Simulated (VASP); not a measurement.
# Sr (P-1) in VASP: single point with PBEsol

Aim: the single point of Sr with PBEsol.

Program: VASP 6.6.1. These are calculated values, not measurements. Logs are shortened: lines on timing, memory, paths and dates and some standing lists are left out, and cuts for length are marked.

## (1) The cell of the first run

The typed cell holds 1 atom: a = 4.164 Å, b = 4.083 Å, c = 4.418 Å, α = 59.40°, β = 57.01°, γ = 59.38°.

## (2) Single point, PBEsol (strained)

Contents of INCAR:

```
SYSTEM = Sr
  PREC = Accurate
  ENCUT = 520
  EDIFF = 1E-7
  ISMEAR = 0
  SIGMA = 0.05
  LREAL = .FALSE.
  LASPH = .TRUE.
  NELM = 100
  ALGO = Normal
  ISIF = 2
  LWAVE = .FALSE.
  LCHARG = .FALSE.
  GGA = PS
  NBANDS = 11
```

Contents of KPOINTS:

```
Automatic mesh
0
G
  10 10 10
  0 0 0
```

Contents of POSCAR:

```
Sr
1.0
    0.1111674690      3.0546715175      2.8281989835
    2.9300264380      0.0971726590      2.8421937935
    3.0535458480      3.1921857375     -0.0263467510
Sr
1
Direct
    0.0000000000      0.0000000000      0.0000000000
```

Potentials or basis: VASP PAW PBE potentials, release 64 (Sr_sv).

Run with:

```
cat potpaw_PBE.64/Sr_sv/POTCAR > POTCAR
mpirun -np 1 vasp_std > vasp.out
```

OUTCAR:

```text
SYSTEM = Sr
   PREC = Accurate
   ENCUT = 520
   EDIFF = 1E-7
   ISMEAR = 0
   LREAL = .FALSE.
   LASPH = .TRUE.
   NELM = 100
   ISIF = 2
   GGA = PS

 ion  position               nearest neighbor table
   1  0.000  0.000  0.000-

  LATTYP: Found a triclinic cell.
 ALAT       =     4.2217162217
 B/A-ratio  =     1.3494265028
 C/A-ratio  =     0.9677822561
 COS(alpha) =     0.0070552418
 COS(beta)  =     0.5128196064
 COS(gamma) =     0.6847088551

  Lattice vectors:

 A1 = (   0.1235194100,   3.0950130785,  -2.8685405445)
 A2 = (   0.0123519410,   0.0403415610,  -5.6967395280)
 A3 = (  -2.8188589690,   2.9574988585,  -0.0139948100)

Analysis of symmetry for initial positions (statically):
=====================================================================
 Subroutine PRICEL returns:
 Original cell was already a primitive cell.

 Routine SETGRP: Setting up the symmetry group for a
 triclinic supercell.

 Subroutine GETGRP returns: Found  2 space group operations
 (whereof  2 operations were pure point group operations)
 out of a pool of  2 trial point group operations.

The static configuration has the point symmetry S_2 .

Analysis of symmetry for dynamics (positions and initial velocities):
=====================================================================
 Subroutine PRICEL returns:
 Original cell was already a primitive cell.

 Routine SETGRP: Setting up the symmetry group for a
 triclinic supercell.

 Subroutine GETGRP returns: Found  2 space group operations
 (whereof  2 operations were pure point group operations)
 out of a pool of  2 trial point group operations.

The dynamic configuration has the point symmetry S_2 .

 Subroutine INISYM returns: Found  2 space group operations
 (whereof  2 operations are pure point group operations),
 and found     1 'primitive' translations

----------------------------------------------------------------------------------------

                                     Primitive cell

  volume of cell :      51.3512

  direct lattice vectors                    reciprocal lattice vectors
     0.111167469  3.054671518  2.828198984    -0.176731406  0.170511397  0.176363289
     2.930026438  0.097172659  2.842193793     0.177378839 -0.168232939  0.174732264
     3.053545848  3.192185738 -0.026346751     0.163718549  0.155220083 -0.174084831

  length of vectors
     4.164383001  4.083204993  4.417565640     0.302344400  0.300494489  0.284960639

  position of ions in fractional coordinates (direct lattice)
     0.000000000  0.000000000  0.000000000

  ion indices of the primitive-cell ions
   primitive index   ion index
                 1           1

----------------------------------------------------------------------------------------

 KPOINTS: Automatic mesh

Automatic generation of k-mesh.
 Grid dimensions read from file:
 generate k-points for:   10   10   10

 Generating k-lattice:

  Cartesian coordinates                     Fractional coordinates (reciprocal lattice)
    -0.017673141  0.017051140  0.017636329     0.100000000  0.000000000  0.000000000
     0.017737884 -0.016823294  0.017473226    -0.000000000  0.100000000  0.000000000
     0.016371855  0.015522008 -0.017408483     0.000000000 -0.000000000  0.100000000

  Length of vectors
     0.030234440  0.030049449  0.028496064

  Shift w.r.t. Gamma in fractional coordinates (k-lattice)
     0.000000000  0.000000000  0.000000000

 Subroutine IBZKPT returns following result:
 ===========================================

 Found    504 irreducible k-points:

 Following reciprocal coordinates:
            Coordinates               Weight
  0.000000  0.000000  0.000000      1.000000
  0.100000 -0.000000  0.000000      2.000000
  0.200000 -0.000000  0.000000      2.000000
  0.300000 -0.000000  0.000000      2.000000
  0.400000 -0.000000  0.000000      2.000000
  0.500000 -0.000000  0.000000      1.000000
[... 16 lines left out ...]
 -0.400000  0.200000 -0.000000      2.000000
 -0.300000  0.200000 -0.000000      2.000000
 [... further k-points ...]
   k-points           NKPTS =    504   k-points in BZ     NKDIM =    504   number of bands    NBANDS=     11
   number of dos      NEDOS =    301   number of ions     NIONS =      1
   total plane-waves  NPLWV =  34560
   dimension x,y,z NGX =    32 NGY =   30 NGZ =   36
   dimension x,y,z NGXF=    64 NGYF=   60 NGZF=   72
   ions per type =               1
   NGX,Y,Z   is equivalent  to a cutoff of  12.77, 12.21, 13.55 a.u.
   NGXF,Y,Z  is equivalent  to a cutoff of  25.55, 24.43, 27.10 a.u.
 SYSTEM =  Sr
   PREC   = accura    normal or accurate (medium, high low for compatibility)
   ISTART =      0    job   : 0-new  1-cont  2-samecut
   ICHARG =      2    charge: 1-file 2-atom 10-const
   ISPIN  =      1    spin polarized calculation?
   LNONCOLLINEAR =      F non collinear calculations
   LSORBIT =      F    spin-orbit coupling
   LASPH  =      T    aspherical Exc in radial PAW
   ENCUT  =  520.0 eV  38.22 Ry    6.18 a.u.   7.74  7.59  8.21*2*pi/ulx,y,z
   NELM   =    100;   NELMIN=  2; NELMDL= -5     # of ELM steps
   EDIFF  = 0.1E-06   stopping-criterion for ELM
   LREAL  =      F    real-space projection
   EDIFFG = 0.1E-05   stopping-criterion for IOM
   NSW    =      0    number of steps for IOM
   IBRION =     -1    ionic relax: 0-MD 1-quasi-New 2-CG
   NFREE  =      0    steps in history (QN), initial steepest desc. (CG)
   ISIF   =      2    stress and relaxation
   ISYM   =      2    0-nonsym 1-usesym 2-fastsym
   POTIM  = 0.5000    time-step for ionic-motion
   TEBEG  =    0.0;   TEEND  =   0.0 temperature during run
   PSTRESS=    0.0 pullay stress
   NELECT =      10.0000    total number of electrons
   NUPDOWN=      -1.0000    fix difference up-down
   EMIN   =  10.00;   EMAX   =-10.00  energy-range for DOS
   EFERMI =   0.00;   METHOD = LEGACY
   ISMEAR =     0;   SIGMA  =   0.05  broadening in eV -4-tet -1-fermi 0-gaus
   EFERMI_NEDOS =   21; number of points for ismear=-14 and -15
   IALGO  =     38    algorithm
   IMIX   =      4    mixing-type and parameters
     AMIX     =   0.40;   BMIX     =  1.00
     AMIX_MAG =   1.60;   BMIX_MAG =  1.00
  volume/ion in A,a.u.               =      51.35       346.54
  Fermi-wavevector in a.u.,A,eV,Ry     =   0.948909  1.793178 12.251074  0.900429
  Thomas-Fermi vector in A             =   2.077142
   LORBIT       =      0    0 simple, 1 ext, 2 COOP (PROOUT), +10 PAW based schemes
   GGA     = PS    functional components
   LHFCALC =     F    Hartree Fock is set to
   AEXX    =    0.0000 exact exchange contribution
   IVDW    =     0    specifies the selected vdW correction
   LEPSILON=     F    determine dielectric tensor
   LRPA    =     F    only Hartree local field effects (RPA)
 non-spin polarized calculation
 Gauss-broadening in eV      SIGMA  =   0.05
  energy-cutoff  :      520.00
  volume of cell :       51.35
 maximum number of plane-waves:      1398
   NGX = 15   NGY = 15   NGZ = 17

 number of electron      10.0000000 magnetization

 Free energy of the ion-electron system (eV)
  ---------------------------------------------------
  ext. energy  EPLUGINS =         0.00000000
  ---------------------------------------------------
  free energy    TOTEN  =        -1.82815334 eV

  energy without entropy =       -1.82649639  energy(sigma->0) =       -1.82732487

 E-fermi :   1.7424     XC(G=0):  -7.6470

 val. band max:        1.7404707295   @ k =  -0.4000  -0.1000   0.3000
 cond. band min:       1.7451796058   @ k =  -0.3000   0.3000   0.3000
 fundamental gap:      0.0047088762
 Fermi energy:         1.7424496937

 k-point     1 :       0.0000    0.0000    0.0000
  band No.  band energies     occupation
      1     -34.6861      2.00000
      2     -16.5757      2.00000
      3     -16.5693      2.00000
      4     -16.5684      2.00000
      5      -2.0306      2.00000
      6       3.7057      0.00000
      7       4.2609      0.00000
      8       4.4164      0.00000
      9       5.4312      0.00000
     10       6.0434      0.00000
     11       9.0496      0.00000

 k-point     2 :       0.1000   -0.0000    0.0000
  band No.  band energies     occupation
      1     -34.6838      2.00000
      2     -16.5985      2.00000
      3     -16.5787      2.00000
      4     -16.5722      2.00000
      5      -1.8466      2.00000
      6       3.7853      0.00000
      7       4.0876      0.00000
      8       4.4283      0.00000
      9       5.2882      0.00000
     10       5.8714      0.00000
     11       9.5043      0.00000

 k-point     3 :       0.2000   -0.0000    0.0000
  band No.  band energies     occupation
      1     -34.6780      2.00000
      2     -16.6696      2.00000
      3     -16.5917      2.00000
      4     -16.5812      2.00000
      5      -1.3244      2.00000
      6       3.4673      0.00000
      7       3.8942      0.00000
      8       4.6836      0.00000
      9       5.2038      0.00000
     10       5.6189      0.00000
     11       9.2962      0.00000

 k-point     4 :       0.3000   -0.0000    0.0000
  band No.  band energies     occupation
      1     -34.6707      2.00000
      2     -16.7558      2.00000
      3     -16.6074      2.00000
      4     -16.5921      2.00000
      5      -0.5594      2.00000
      6       2.8506      0.00000
      7       3.7343      0.00000
      8       4.6417      0.00000
      9       5.6579      0.00000
     10       5.9021      0.00000
     11       8.4595      0.00000
[... 239 lines left out ...]
 k-point    22 :       0.5000    0.2000    0.0000
  band No.  band energies     occupation
      1     -34.6607      2.00000
      2     -16.8051      2.00000
      3     -16.6609      2.00000
      4     -16.6449      2.00000
      5       1.0269      2.00000
      6       2.0983      0.00000
      7       3.3702      0.00000
      8       4.0633      0.00000
      9       6.5510      0.00000
     10       6.9406      0.00000
     11       7.5598      0.00000

 k-point    23 :      -0.4000    0.2000   -0.0000
  band No.  band energies     occupation
      1     -34.6600      2.00000
      2     -16.8139      2.00000
      3     -16.6716      2.00000
      4     -16.6354      2.00000
      5       1.2196      2.00000
      6       2.0369      0.00000
      7       3.3209      0.00000
      8       3.9938      0.00000
      9       6.3155      0.00000
     10       6.8588      0.00000
     11       7.8250      0.00000

 k-point    24 :      -0.3000    0.2000   -0.0000
  band No.  band energies     occupation
      1     -34.6628      2.00000
      2     -16.7939      2.00000
      3     -16.6633      2.00000
      4     -16.6187      2.00000
      5       0.5130      2.00000
      6       2.5734      0.00000
      7       3.3230      0.00000
      8       4.0836      0.00000
      9       5.4318      0.00000
     10       7.3578      0.00000
     11       8.2543      0.00000

 [... further k-points ...]
[... 5 lines left out ...]
  --------------------------------------------------------------------------------------
  -------------------------------------------------------------------------------------
  Total        0.1147045      0.0041246      0.0770696     -0.2532025      0.0301312      0.0086310
  in kB        3.5788246      0.1286896      2.4046005     -7.9000163      0.9401035      0.2692902
  external PRESSURE =       2.0373716 kB  Pullay stress =       0.0000000 kB

 VOLUME and BASIS-vectors are now :
 -----------------------------------------------------------------------------
  energy-cutoff  :      520.00
  volume of cell :       51.35
      direct lattice vectors                 reciprocal lattice vectors
     0.111167469  3.054671518  2.828198984    -0.176731406  0.170511397  0.176363289
     2.930026438  0.097172659  2.842193793     0.177378839 -0.168232939  0.174732264
     3.053545848  3.192185738 -0.026346751     0.163718549  0.155220083 -0.174084831

 POSITION                                       TOTAL-FORCE (eV/Angst)
 -----------------------------------------------------------------------------------
      0.00000      0.00000      0.00000        -0.000000      0.000000      0.000000
 -----------------------------------------------------------------------------------
    total drift:                                0.000000     -0.000000      0.000000

  FREE ENERGIE OF THE ION-ELECTRON SYSTEM (eV)
  ---------------------------------------------------
  free  energy   TOTEN  =        -1.8281533445 eV

  energy  without entropy=       -1.8264963923  energy(sigma->0) =       -1.82732487
```

Run time: 87 s. Hardware: 1 thread of Intel Xeon 6975P-C (Granite Rapids), shared host; peak memory 0.41 GiB.

Results:

- Free energy: -1.8282 eV
- Pressure: 0.2 GPa
- Band gap on the k mesh: zero (bands 5 and 6 overlap by 0.19 eV)

Levels at points of the mesh, in eV from the Fermi level:
```tsv
k point	band 2	band 3	band 4	band 5	band 6	band 7	band 8	band 9
(0.00, 0.00, 0.00)	-18.32	-18.31	-18.31	-3.77	1.96	2.52	2.67	3.69
(0.50, 0.00, 0.00)	-18.59	-18.37	-18.35	-1.07	0.35	1.69	2.60	5.12
(0.00, 0.50, 0.00)	-18.59	-18.37	-18.34	-1.09	0.31	1.71	2.62	4.99
(0.50, 0.50, 0.00)	-18.55	-18.44	-18.40	-0.65	0.16	1.54	4.72	5.05
(0.00, 0.00, 0.50)	-18.55	-18.35	-18.32	-1.32	-0.01	2.20	2.45	4.67
(0.50, 0.00, 0.50)	-18.57	-18.39	-18.38	-0.84	0.36	0.87	4.96	5.37
(0.00, 0.50, 0.50)	-18.57	-18.42	-18.39	-0.72	0.28	1.27	4.71	5.38
(0.50, 0.50, 0.50)	-18.56	-18.36	-18.32	-1.26	0.06	2.10	2.50	4.61
```

Caveat: the cell differs from its parent crystal (strained); the PAW data sets were made with another functional, which shifts forces and pressure a little.
